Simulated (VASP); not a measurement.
# AlN (zincblende type) (F-43m) in VASP: single point with r2SCAN

Aim: the single point of AlN (zincblende type) with r2SCAN.

Everything below comes from runs of VASP 6.6.1. Logs are shortened: lines on timing, memory, paths and dates and some standing lists are left out, and cuts for length are marked.

### 1 The cell of the first run

Symmetry: F-43m, No. 216, cubic system. The conventional cell has a = 4.057 Å, b = 4.057 Å, c = 4.057 Å, α = 90.00°, β = 90.00°, γ = 90.00°. Within 2.3 Å of Al (site symmetry -43m) lie 4 N at 1.76 Å. Within 2.3 Å of N (site symmetry -43m) lie 4 Al at 1.76 Å.

### 2 Single point, r2SCAN (8.34 Å³/atom)

POSCAR

```
AlN
1.0
    0.0000000000      2.0282638881      2.0282638881
    2.0282638881      0.0000000000      2.0282638881
    2.0282638881      2.0282638881      0.0000000000
Al N
1 1
Direct
    0.0000000000      0.0000000000      0.0000000000
    0.2500000000      0.2500000000      0.2500000000
```

INCAR.step1

```
SYSTEM = AlN
PREC = Accurate
ENCUT = 660
ISMEAR = -1
SIGMA = 0.08
LREAL = .False.
LASPH = .True.
NELM = 120
NBANDS = 11
GGA = PE
ALGO = Normal
EDIFF = 1E-5
LWAVE = .True.
LCHARG = .False.
GGA_COMPAT = .False.
```

INCAR.step2

```
SYSTEM = AlN
PREC = Accurate
ENCUT = 660
EDIFF = 1E-6
ISMEAR = -1
SIGMA = 0.08
LREAL = .False.
LASPH = .True.
NELM = 120
ALGO = Normal
ISIF = 2
LWAVE = .False.
LCHARG = .False.
METAGGA = R2SCAN
LMIXTAU = .True.
NBANDS = 11
ISTART = 1
GGA_COMPAT = .False.
```

KPOINTS

```
Automatic mesh
0
Gamma
  15 15 15
  0 0 0
```

Potentials or basis: VASP PAW PBE potentials, release 64 (Al, N).

On the command line:

```sh
cat potpaw_PBE.64/Al/POTCAR potpaw_PBE.64/N/POTCAR > POTCAR
cp INCAR.step1 INCAR
mpirun -np 1 vasp_std > vasp.out
cp INCAR.step2 INCAR
mpirun -np 1 vasp_std > vasp.out
```

OUTCAR:

```text
SYSTEM = AlN
   PREC = Accurate
   ENCUT = 660
   EDIFF = 1E-6
   ISMEAR = -1
   LREAL = .False.
   LASPH = .True.
   NELM = 120
   ISIF = 2
   METAGGA = R2SCAN
   ISTART = 1

 ion  position               nearest neighbor table
   1  0.000  0.000  0.000-   2 1.76   2 1.76   2 1.76   2 1.76
   2  0.250  0.250  0.250-   1 1.76   1 1.76   1 1.76   1 1.76

  LATTYP: Found a face centered cubic cell.
 ALAT       =     4.0565277762

  Lattice vectors:

 A1 = (   0.0000000000,   2.0282638881,   2.0282638881)
 A2 = (   2.0282638881,   0.0000000000,   2.0282638881)
 A3 = (   2.0282638881,   2.0282638881,   0.0000000000)

Analysis of symmetry for initial positions (statically):
=====================================================================
 Subroutine PRICEL returns:
 Original cell was already a primitive cell.

 Routine SETGRP: Setting up the symmetry group for a
 face centered cubic supercell.

 Subroutine GETGRP returns: Found 24 space group operations
 (whereof 24 operations were pure point group operations)
 out of a pool of 48 trial point group operations.

The static configuration has the point symmetry T_d .

Analysis of symmetry for dynamics (positions and initial velocities):
=====================================================================
 Subroutine PRICEL returns:
 Original cell was already a primitive cell.

 Routine SETGRP: Setting up the symmetry group for a
 face centered cubic supercell.

 Subroutine GETGRP returns: Found 24 space group operations
 (whereof 24 operations were pure point group operations)
 out of a pool of 48 trial point group operations.

The dynamic configuration has the point symmetry T_d .

 Subroutine INISYM returns: Found 24 space group operations
 (whereof 24 operations are pure point group operations),
 and found     1 'primitive' translations

----------------------------------------------------------------------------------------

                                     Primitive cell

  volume of cell :      16.6880

  direct lattice vectors                    reciprocal lattice vectors
     0.000000000  2.028263888  2.028263888    -0.246516246  0.246516246  0.246516246
     2.028263888  0.000000000  2.028263888     0.246516246 -0.246516246  0.246516246
     2.028263888  2.028263888  0.000000000     0.246516246  0.246516246 -0.246516246

  length of vectors
     2.868398299  2.868398299  2.868398299     0.426978663  0.426978663  0.426978663

  position of ions in fractional coordinates (direct lattice)
     0.000000000  0.000000000  0.000000000
     0.250000000  0.250000000  0.250000000

  ion indices of the primitive-cell ions
   primitive index   ion index
                 1           1
                 2           2

----------------------------------------------------------------------------------------

 KPOINTS: Automatic mesh

Automatic generation of k-mesh.
 Grid dimensions read from file:
 generate k-points for:   15   15   15

 Generating k-lattice:

  Cartesian coordinates                     Fractional coordinates (reciprocal lattice)
    -0.016434416  0.016434416  0.016434416     0.066666667  0.000000000  0.000000000
     0.016434416 -0.016434416  0.016434416     0.000000000  0.066666667  0.000000000
     0.016434416  0.016434416 -0.016434416     0.000000000  0.000000000  0.066666667

  Length of vectors
     0.028465244  0.028465244  0.028465244

  Shift w.r.t. Gamma in fractional coordinates (k-lattice)
     0.000000000  0.000000000  0.000000000

 Subroutine IBZKPT returns following result:
 ===========================================

 Found    120 irreducible k-points:

 Following reciprocal coordinates:
            Coordinates               Weight
  0.000000  0.000000  0.000000      1.000000
  0.066667  0.000000  0.000000      8.000000
  0.133333  0.000000  0.000000      8.000000
  0.200000  0.000000  0.000000      8.000000
  0.266667  0.000000  0.000000      8.000000
  0.333333  0.000000  0.000000      8.000000
[... 16 lines left out ...]
  0.133333  0.133333  0.000000      6.000000
  0.200000  0.133333  0.000000     24.000000
 [... further k-points ...]
   k-points           NKPTS =    120   k-points in BZ     NKDIM =    120   number of bands    NBANDS=     11
   number of dos      NEDOS =    301   number of ions     NIONS =      2
   total plane-waves  NPLWV =  13824
   dimension x,y,z NGX =    24 NGY =   24 NGZ =   24
   dimension x,y,z NGXF=    48 NGYF=   48 NGZF=   48
   ions per type =               1   1
   NGX,Y,Z   is equivalent  to a cutoff of  13.91, 13.91, 13.91 a.u.
   NGXF,Y,Z  is equivalent  to a cutoff of  27.82, 27.82, 27.82 a.u.
 SYSTEM =  AlN
   PREC   = accura    normal or accurate (medium, high low for compatibility)
   ISTART =      1    job   : 0-new  1-cont  2-samecut
   ICHARG =      0    charge: 1-file 2-atom 10-const
   ISPIN  =      1    spin polarized calculation?
   LNONCOLLINEAR =      F non collinear calculations
   LSORBIT =      F    spin-orbit coupling
   LASPH  =      T    aspherical Exc in radial PAW
   ENCUT  =  660.0 eV  48.51 Ry    6.96 a.u.   6.01  6.01  6.01*2*pi/ulx,y,z
   NELM   =    120;   NELMIN=  2; NELMDL=  0     # of ELM steps
   EDIFF  = 0.1E-05   stopping-criterion for ELM
   LREAL  =      F    real-space projection
   EDIFFG = 0.1E-04   stopping-criterion for IOM
   NSW    =      0    number of steps for IOM
   IBRION =     -1    ionic relax: 0-MD 1-quasi-New 2-CG
   NFREE  =      0    steps in history (QN), initial steepest desc. (CG)
   ISIF   =      2    stress and relaxation
   ISYM   =      2    0-nonsym 1-usesym 2-fastsym
   POTIM  = 0.5000    time-step for ionic-motion
   TEBEG  =    0.0;   TEEND  =   0.0 temperature during run
   PSTRESS=    0.0 pullay stress
   NELECT =       8.0000    total number of electrons
   NUPDOWN=      -1.0000    fix difference up-down
   EMIN   =  10.00;   EMAX   =-10.00  energy-range for DOS
   EFERMI =   0.00;   METHOD = LEGACY
   ISMEAR =    -1;   SIGMA  =   0.08  broadening in eV -4-tet -1-fermi 0-gaus
   EFERMI_NEDOS =   21; number of points for ismear=-14 and -15
   IALGO  =     38    algorithm
   IMIX   =      4    mixing-type and parameters
     AMIX     =   0.40;   BMIX     =  1.00
     AMIX_MAG =   1.60;   BMIX_MAG =  1.00
  volume/ion in A,a.u.               =       8.34        56.31
  Fermi-wavevector in a.u.,A,eV,Ry     =   1.281259  2.421229 22.335670  1.641625
  Thomas-Fermi vector in A             =   2.413640
   LORBIT       =      0    0 simple, 1 ext, 2 COOP (PROOUT), +10 PAW based schemes
   METAGGA = R2SCAN    functional components
   LHFCALC =     F    Hartree Fock is set to
   AEXX    =    0.0000 exact exchange contribution
   IVDW    =     0    specifies the selected vdW correction
   LEPSILON=     F    determine dielectric tensor
   LRPA    =     F    only Hartree local field effects (RPA)
 non-spin polarized calculation
  energy-cutoff  :      660.00
  volume of cell :       16.69
 maximum number of plane-waves:       656
   NGX = 13   NGY = 13   NGZ = 13

 number of electron       7.9999999 magnetization

 Free energy of the ion-electron system (eV)
  ---------------------------------------------------
  ext. energy  EPLUGINS =         0.00000000
  ---------------------------------------------------
  free energy    TOTEN  =       -18.39675078 eV

  energy without entropy =      -18.39675078  energy(sigma->0) =      -18.39675078

 E-fermi :   9.7246     XC(G=0): -12.4696

 val. band max:        7.9749150518   @ k =  -0.0667   0.0667   0.0000
 cond. band min:      12.1182759370   @ k =   0.4667   0.4667   0.0000
 fundamental gap:      4.1433608852
 Fermi energy:         9.7245953178

 k-point     1 :       0.0000    0.0000    0.0000
  band No.  band energies     occupation
      1      -9.1735      2.00000
      2       7.9667      2.00000
      3       7.9667      2.00000
      4       7.9667      2.00000
      5      15.0919      0.00000
      6      23.9452      0.00000
      7      23.9452      0.00000
      8      23.9452      0.00000
      9      28.4333      0.00000
     10      28.4333      0.00000
     11      30.7223      0.00000

 k-point     2 :       0.0667    0.0000    0.0000
  band No.  band energies     occupation
      1      -9.0890      2.00000
      2       7.5755      2.00000
      3       7.9429      2.00000
      4       7.9429      2.00000
      5      15.3894      0.00000
      6      23.7565      0.00000
      7      24.0362      0.00000
      8      24.0362      0.00000
      9      27.5955      0.00000
     10      27.5955      0.00000
     11      30.2280      0.00000

 k-point     3 :       0.1333    0.0000    0.0000
  band No.  band energies     occupation
      1      -8.8404      2.00000
      2       6.5897      2.00000
      3       7.8769      2.00000
      4       7.8769      2.00000
      5      16.0830      0.00000
      6      23.2712      0.00000
      7      24.1153      0.00000
      8      24.1153      0.00000
      9      26.6816      0.00000
     10      26.6816      0.00000
     11      29.5060      0.00000

 k-point     4 :       0.2000    0.0000    0.0000
  band No.  band energies     occupation
      1      -8.4433      2.00000
      2       5.3186      2.00000
      3       7.7832      2.00000
      4       7.7832      2.00000
      5      16.8444      0.00000
      6      22.6426      0.00000
      7      23.6728      0.00000
      8      23.6728      0.00000
      9      26.7820      0.00000
     10      26.7820      0.00000
     11      29.0931      0.00000
[... 239 lines left out ...]
 k-point    22 :      -0.0667    0.0667    0.0000
  band No.  band energies     occupation
      1      -8.9498      2.00000
      2       7.0834      2.00000
      3       7.7437      2.00000
      4       7.9749      2.00000
      5      15.8100      0.00000
      6      23.4912      0.00000
      7      24.0667      0.00000
      8      24.1849      0.00000
      9      26.1764      0.00000
     10      27.5225      0.00000
     11      30.9604      0.00000

 k-point    23 :       0.1333    0.1333    0.0000
  band No.  band energies     occupation
      1      -8.7299      2.00000
      2       6.7209      2.00000
      3       7.5670      2.00000
      4       7.5670      2.00000
      5      16.2716      0.00000
      6      22.8241      0.00000
      7      23.8868      0.00000
      8      24.5732      0.00000
      9      24.5732      0.00000
     10      29.0910      0.00000
     11      31.9857      0.00000

 k-point    24 :       0.2000    0.1333    0.0000
  band No.  band energies     occupation
      1      -8.4375      2.00000
      2       5.9155      2.00000
      3       7.3907      2.00000
      4       7.4654      2.00000
      5      16.6574      0.00000
      6      22.1943      0.00000
      7      23.0281      0.00000
      8      24.7249      0.00000
      9      25.0958      0.00000
     10      29.1249      0.00000
     11      31.7092      0.00000

 [... further k-points ...]

------------------------ aborting loop because EDIFF is reached ----------------------------------------

  FORCE on cell =-STRESS in cart. coord.  units (eV):
  Direction    XX          YY          ZZ          XY          YZ          ZX
  --------------------------------------------------------------------------------------
  -------------------------------------------------------------------------------------
  Total        7.5193730      7.5193730      7.5193730      0.0000000      0.0000000     -0.0000000
  in kB      721.9196143    721.9196143    721.9196143      0.0000000      0.0000000     -0.0000000
  external PRESSURE =     721.9196143 kB  Pullay stress =       0.0000000 kB

 VOLUME and BASIS-vectors are now :
 -----------------------------------------------------------------------------
  energy-cutoff  :      660.00
  volume of cell :       16.69
      direct lattice vectors                 reciprocal lattice vectors
     0.000000000  2.028263888  2.028263888    -0.246516246  0.246516246  0.246516246
     2.028263888  0.000000000  2.028263888     0.246516246 -0.246516246  0.246516246
     2.028263888  2.028263888  0.000000000     0.246516246  0.246516246 -0.246516246

 POSITION                                       TOTAL-FORCE (eV/Angst)
 -----------------------------------------------------------------------------------
      0.00000      0.00000      0.00000         0.000000     -0.000000     -0.000000
      1.01413      1.01413      1.01413        -0.000000      0.000000      0.000000
 -----------------------------------------------------------------------------------
    total drift:                                0.000000      0.000000      0.000000

  FREE ENERGIE OF THE ION-ELECTRON SYSTEM (eV)
  ---------------------------------------------------
  free  energy   TOTEN  =       -18.3967507755 eV

  energy  without entropy=      -18.3967507755  energy(sigma->0) =      -18.39675078
```

Wall time 72 s (1 thread of Intel Xeon (Emerald Rapids), shared host); peak memory 0.16 GiB.

What came out:

```
Free energy            : -18.3968 eV
Pressure               : 72.2 GPa
Band gap on the k mesh : 4.14 eV (least direct gap 6.16 eV)
```

Levels at points of the mesh, in eV from the valence-band top:
```
           k point  band 1  band 2  band 3  band 4  band 5  band 6  band 7  band 8
(0.00, 0.00, 0.00)  -17.15   -0.01   -0.01   -0.01    7.12   15.97   15.97   15.97
```

Caveat: the cell stands under pressure; the PAW data sets were made with another functional, which shifts forces and pressure a little; an odd mesh through Γ misses points on the zone boundary, where band edges can lie.
